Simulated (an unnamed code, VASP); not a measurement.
One calculation of HfBe2Si2, two programs

```
Hf Be Si
1.0
     4.49334    0.00000    0.00000
    -2.24667    3.89135    0.00000
     0.00000    0.00000    4.27672
Hf Be Si
1 2 2
Direct
  0.00000 0.00000 0.50000
  0.33333 0.66667 0.50000
  0.66667 0.33333 0.50000
  0.33333 0.66667 0.00000
  0.66667 0.33333 0.00000
```

Alike in both runs: functional PBE; k mesh 6 × 6 × 4; occupations gaussian, width 0.1 eV; no spin polarisation.

The unnamed code relaxed the structure, and its values are those at the end. VASP's run is a single point on that final structure, the one shown.

|  | VASP | unnamed code |
| --- | --- | --- |
| version | VASP 6.6.1 | unnamed code |
| potentials or method | VASP PAW PBE potentials, release 64 (Hf_pv, Be, Si) | scalar-relativistic, plane waves, PAW |
| plane-wave cutoff (eV) | 520 | 420 |
| valence electrons in the cell | 22 | 38 |

|  | VASP | unnamed code | unnamed code less VASP |
| --- | --- | --- | --- |
| gap on the k mesh at the Fermi level (eV) | none | none | - |
| pressure (GPa) | 0.0 | 0.1 | +0.13 |

A gap of «none» marks a metal or a gap that the smearing closes. VASP's potentials hold 22 valence electrons a cell and the unnamed code's 38, so a difference there can come from the potentials and not from the codes.

The k mesh is coarse, so the values compare programs but aren't converged. Neither program's run includes spin-orbit coupling.

Run times:

- unnamed code: 27 s of wall time on 1 thread of an Arm Neoverse V1, started by `dft run input.yaml --threads 1 --pin off --max-ram 2560MiB --backend cpu --events-out ev --progress --plain --runs-dir out`.

Each run was timed once on a host shared with other jobs, which can slow it. The unnamed code's time covers its whole relaxation, of 9 steps. The unnamed code was a development build. These times show the scale of the cost.
